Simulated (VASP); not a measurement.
# BeRhS3 (Pm-3m) in VASP: relaxation of cell and atoms with PBE

Aim: the relaxation of cell and atoms of BeRhS3 with PBE.

Everything below comes from runs of VASP 6.6.1. Logs are shortened: lines on timing, memory, paths and dates and some standing lists are left out, and cuts for length are marked.

### Step 1. The cell of the first run

Symmetry: Pm-3m, No. 221, cubic system. Conventional cell: a = 4.228 Å, b = 4.228 Å, c = 4.228 Å, α = 90.00°, β = 90.00°, γ = 90.00°. Be (site symmetry m-3m) has 6 S at 2.11 Å within 2.8 Å. Within 3.9 Å of Rh (site symmetry m-3m) lie 12 S at 2.99 Å and 8 Be at 3.66 Å. S (site symmetry 4/mmm) has 2 Be at 2.11 Å within 2.8 Å.

The cell was generated, and may not be a known phase.

### Step 2. Relaxation of cell and atoms, PBE

INCAR reads:

```
SYSTEM = BeRhS3
PREC = Accurate ; ENCUT = 600
EDIFF = 1E-6 ; ISMEAR = 0
SIGMA = 0.1 ; LREAL = .False.
LASPH = .True. ; NELM = 60
ALGO = Normal ; ISIF = 3
LWAVE = .False. ; LCHARG = .False.
GGA = PE ; IBRION = 2
NSW = 100 ; EDIFFG = -0.01
```

KPOINTS reads:

```
Automatic mesh
0
Gamma
  10 10 10
  0 0 0
```

POSCAR reads:

```
BeRhS3
1.0
    4.2276104345      0.0000000000      0.0000000000
    0.0000000000      4.2276104345      0.0000000000
    0.0000000000      0.0000000000      4.2276104345
Be Rh S
1 1 3
Direct
    0.5000000000      0.5000000000      0.5000000000
    0.0000000000      0.0000000000      0.0000000000
    0.5000000000      0.0000000000      0.5000000000
    0.0000000000      0.5000000000      0.5000000000
    0.5000000000      0.5000000000      0.0000000000
```

Potentials or basis: VASP PAW PBE potentials, release 64 (Be, Rh_pv, S).

On the command line:

```console
cat potpaw_PBE.64/Be/POTCAR potpaw_PBE.64/Rh_pv/POTCAR potpaw_PBE.64/S/POTCAR > POTCAR
mpirun -np 1 vasp_std > vasp.out
```

OUTCAR:

```text
SYSTEM = BeRhS3
   PREC = Accurate
   ENCUT = 600
   EDIFF = 1E-6
   ISMEAR = 0
   LREAL = .False.
   LASPH = .True.
   NELM = 60
   ISIF = 3
   GGA = PE
   IBRION = 2
   NSW = 100
   EDIFFG = -0.01

 ion  position               nearest neighbor table
   1  0.500  0.500  0.500-   3 2.11   4 2.11   5 2.11   5 2.11   3 2.11   4 2.11
   2  0.000  0.000  0.000-   3 2.99   4 2.99   5 2.99   3 2.99   4 2.99   4 2.99   5 2.99   4 2.99
                             3 2.99   5 2.99   3 2.99   5 2.99
   3  0.500  0.000  0.500-   1 2.11   1 2.11   2 2.99   2 2.99   2 2.99   2 2.99
   4  0.000  0.500  0.500-   1 2.11   1 2.11   2 2.99   2 2.99   2 2.99   2 2.99
   5  0.500  0.500  0.000-   1 2.11   1 2.11   2 2.99   2 2.99   2 2.99   2 2.99

  LATTYP: Found a simple cubic cell.
 ALAT       =     4.2276104345

  Lattice vectors:

 A1 = (   4.2276104345,   0.0000000000,   0.0000000000)
 A2 = (   0.0000000000,   4.2276104345,   0.0000000000)
 A3 = (   0.0000000000,   0.0000000000,   4.2276104345)

Analysis of symmetry for initial positions (statically):
=====================================================================
 Subroutine PRICEL returns:
 Original cell was already a primitive cell.

 Routine SETGRP: Setting up the symmetry group for a
 simple cubic supercell.

 Subroutine GETGRP returns: Found 48 space group operations
 (whereof 48 operations were pure point group operations)
 out of a pool of 48 trial point group operations.

The static configuration has the point symmetry O_h .

Analysis of symmetry for dynamics (positions and initial velocities):
=====================================================================
 Subroutine PRICEL returns:
 Original cell was already a primitive cell.

 Routine SETGRP: Setting up the symmetry group for a
 simple cubic supercell.

 Subroutine GETGRP returns: Found 48 space group operations
 (whereof 48 operations were pure point group operations)
 out of a pool of 48 trial point group operations.

The dynamic configuration has the point symmetry O_h .

[... 161 lines left out ...]
  -------------------------------------------------------------------------------------
  Total       -0.1387278     -0.1387278     -0.1387278      0.0000000      0.0000000      0.0000000
  in kB       -2.9416373     -2.9416373     -2.9416373      0.0000000      0.0000000      0.0000000
  external PRESSURE =      -2.9416373 kB  Pullay stress =       0.0000000 kB

 VOLUME and BASIS-vectors are now :
 -----------------------------------------------------------------------------
  energy-cutoff  :      600.00
  volume of cell :       75.56
      direct lattice vectors                 reciprocal lattice vectors
     4.227610434  0.000000000  0.000000000     0.236540243  0.000000000  0.000000000
     0.000000000  4.227610434  0.000000000     0.000000000  0.236540243  0.000000000
     0.000000000  0.000000000  4.227610434     0.000000000  0.000000000  0.236540243

 POSITION                                       TOTAL-FORCE (eV/Angst)
 -----------------------------------------------------------------------------------
      2.11381      2.11381      2.11381         0.000000      0.000000      0.000000
      0.00000      0.00000      0.00000         0.000000      0.000000      0.000000
      2.11381      0.00000      2.11381         0.000000      0.000000      0.000000
      0.00000      2.11381      2.11381         0.000000      0.000000      0.000000
      2.11381      2.11381      0.00000         0.000000      0.000000      0.000000
 -----------------------------------------------------------------------------------
    total drift:                                0.000000      0.000000      0.000000

  FREE ENERGIE OF THE ION-ELECTRON SYSTEM (eV)
  ---------------------------------------------------
  free  energy   TOTEN  =       -20.6929606905 eV

  energy  without entropy=      -20.6740761898  energy(sigma->0) =      -20.68351844

--------------------------------------- Ionic step        2  -------------------------------------------

 number of electron      34.9999994 magnetization

 Free energy of the ion-electron system (eV)
  ---------------------------------------------------
  ext. energy  EPLUGINS =         0.00000000
  ---------------------------------------------------
  free energy    TOTEN  =       -20.69325966 eV

  energy without entropy =      -20.67447687  energy(sigma->0) =      -20.68386827

 E-fermi :   7.1147     XC(G=0): -11.1367

 val. band max:        7.1144989136   @ k =   0.3000   0.1000   0.0000
 cond. band min:       7.1335661226   @ k =   0.3000   0.3000   0.1000
 fundamental gap:      0.0190672090
 Fermi energy:         7.1147009823

 k-point     1 :       0.0000    0.0000    0.0000
  band No.  band energies     occupation
      1     -38.7097      2.00000
      2     -38.7097      2.00000
      3     -38.7097      2.00000
      4      -8.4171      2.00000
      5      -4.3884      2.00000
      6      -4.3884      2.00000
[... 565 lines left out ...]
     20       7.7576      0.00000
     21       9.0694      0.00000

 [... further k-points ...]
[... 5 lines left out ...]
  --------------------------------------------------------------------------------------
  -------------------------------------------------------------------------------------
  Total        0.0156096      0.0156096      0.0156096      0.0000000     -0.0000000      0.0000000
  in kB        0.3323254      0.3323254      0.3323254      0.0000000     -0.0000000      0.0000000
  external PRESSURE =       0.3323254 kB  Pullay stress =       0.0000000 kB

 VOLUME and BASIS-vectors are now :
 -----------------------------------------------------------------------------
  energy-cutoff  :      600.00
  volume of cell :       75.26
      direct lattice vectors                 reciprocal lattice vectors
     4.221951697 -0.000000000  0.000000000     0.236857281 -0.000000000  0.000000000
     0.000000000  4.221951697 -0.000000000     0.000000000  0.236857281  0.000000000
    -0.000000000  0.000000000  4.221951697    -0.000000000  0.000000000  0.236857281

 POSITION                                       TOTAL-FORCE (eV/Angst)
 -----------------------------------------------------------------------------------
      2.11098      2.11098      2.11098        -0.000000      0.000000      0.000000
      0.00000      0.00000      0.00000        -0.000000      0.000000      0.000000
      2.11098     -0.00000      2.11098         0.000000      0.000000      0.000000
     -0.00000      2.11098      2.11098         0.000000      0.000000      0.000000
      2.11098      2.11098     -0.00000         0.000000      0.000000      0.000000
 -----------------------------------------------------------------------------------
    total drift:                                0.000000      0.000000      0.000000

  FREE ENERGIE OF THE ION-ELECTRON SYSTEM (eV)
  ---------------------------------------------------
  free  energy   TOTEN  =       -20.6932596648 eV

  energy  without entropy=      -20.6744768678  energy(sigma->0) =      -20.68386827

 reached required accuracy - stopping structural energy minimisation
```

OSZICAR:

```text
N       E                     dE             d eps       ncg     rms          rms(c)
DAV:   1     0.251398597111E+03    0.25140E+03   -0.19756E+04  2632   0.172E+03
DAV:   2    -0.297294968942E+01   -0.25437E+03   -0.24752E+03  2686   0.371E+02
DAV:   3    -0.214514711935E+02   -0.18479E+02   -0.17608E+02  3115   0.907E+01
[... 14 lines left out ...]
DAV:   2    -0.207513209180E+02   -0.46630E-01   -0.24554E-01  2512   0.421E+00    0.204E+00
DAV:   3    -0.206932095022E+02    0.58111E-01   -0.12411E-01  2497   0.298E+00    0.129E-01
DAV:   4    -0.206932836482E+02   -0.74146E-04   -0.68575E-03  2512   0.472E-01    0.879E-02
DAV:   5    -0.206932494975E+02    0.34151E-04   -0.15684E-04  2686   0.101E-01    0.514E-02
DAV:   6    -0.206932601088E+02   -0.10611E-04   -0.43311E-05  2625   0.383E-02    0.810E-03
DAV:   7    -0.206932596648E+02    0.44398E-06   -0.12147E-06  1648   0.742E-03
   2 F= -.20693260E+02 E0= -.20683868E+02  d E =-.298974E-03
```

CONTCAR:

```text
BeRhS3
   1.00000000000000
     4.2219516966273565   -0.0000000000000000    0.0000000000000000
     0.0000000000000000    4.2219516966273565   -0.0000000000000000
    -0.0000000000000000    0.0000000000000000    4.2219516966273565
  Be              Rh              S
     1     1     3
Direct
     0.5000000000000000    0.5000000000000000    0.5000000000000000
     0.0000000000000000    0.0000000000000000    0.0000000000000000
     0.5000000000000000    0.0000000000000000    0.5000000000000000
     0.0000000000000000    0.5000000000000000    0.5000000000000000
     0.5000000000000000    0.5000000000000000    0.0000000000000000

  0.00000000E+00  0.00000000E+00  0.00000000E+00
  0.00000000E+00  0.00000000E+00  0.00000000E+00
  0.00000000E+00  0.00000000E+00  0.00000000E+00
  0.00000000E+00  0.00000000E+00  0.00000000E+00
  0.00000000E+00  0.00000000E+00  0.00000000E+00
```

It took 1.9 min on 1 thread of Intel Xeon Platinum 8488C (Sapphire Rapids), shared host; peak memory 0.28 GiB.

Results:

```
Free energy                           : -20.6933 eV
Relaxed volume                        : 15.05 Å³/atom
Relaxed cell                          : a = 4.222 Å, b = 4.222 Å, c = 4.222 Å, α = 90.00°, β = 90.00°, γ = 90.00°
Space group after relaxing (to 0.1 Å) : Pm-3m (No. 221)
Energy gained by relaxing             : 0.1 meV/atom
Ionic steps                           : 2
Pressure after relaxing               : 0.0 GPa
```

Step by step:
```tsv
step	energy change (eV)	largest force (eV/Å)	pressure (GPa)	volume (Å³)
1	0.0000	0.0000	-0.29	75.56
2	-0.0003	0.0000	0.03	75.26
```

Final structure:
```
CELL_PARAMETERS angstrom
4.22195 0.00000 0.00000
0.00000 4.22195 0.00000
0.00000 0.00000 4.22195
ATOMIC_POSITIONS crystal
Be 0.50000 0.50000 0.50000
Rh 0.00000 0.00000 0.00000
S 0.50000 0.00000 0.50000
S 0.00000 0.50000 0.50000
S 0.50000 0.50000 0.00000
```

Caveat: the highest band is partly filled, so the run has too few bands.
